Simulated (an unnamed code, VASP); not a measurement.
## Ta2C: VASP beside the unnamed code

```
Ta C
1.0
     3.12700    0.02787    0.02452
    -1.53937    2.64714   -0.01139
     0.03905    0.00160    4.98405
Ta C
2 1
Cartesian
  -0.0011 1.7387 1.2605
  1.5928 0.8030 3.6980
  0.0242 -0.0219 -0.0134
```

Change from the starting cell: kmesh displaced: [6, 6, 4] Gamma-centred.

Alike in both runs: task single point; functional PBEsol; k mesh 6 × 6 × 4; occupations gaussian, width 0.1 eV; no spin polarisation.

|  | VASP | unnamed code |
| --- | --- | --- |
| version | VASP 6.6.1 | unnamed code |
| potentials or method | VASP PAW PBE potentials, release 64 (Ta_pv, C), cutoff 520 eV | scalar-relativistic, plane waves, PAW |
| valence electrons in the cell | 26 | 30 |

VASP gave:

| Item | Value |
| --- | --- |
| gap on the k mesh at the Fermi level (eV) | none |
| pressure (GPa) | -4.9 |
| traceless stress, the component that is largest in VASP (GPa) | 4.16 |
| rms of the force components (eV/Å) | 0.493 |

Q: Estimate the unnamed code's values.

A: gap on the k mesh at the Fermi level (eV): none; pressure (GPa): -5.4; traceless stress, the component that is largest in VASP (GPa): 4.16; rms of the force components (eV/Å): 0.500.

VASP's potentials were made for PBE, not for PBEsol. Atom by atom the forces differ by 0.021 eV/Å (rms over components). A gap of «none» marks a metal or a gap that the smearing closes. VASP's potentials hold 26 valence electrons a cell and the unnamed code's 30, so a difference there can come from the potentials and not from the codes.

The k mesh is coarse, so the values compare programs but aren't converged. Spin-orbit coupling is off throughout.
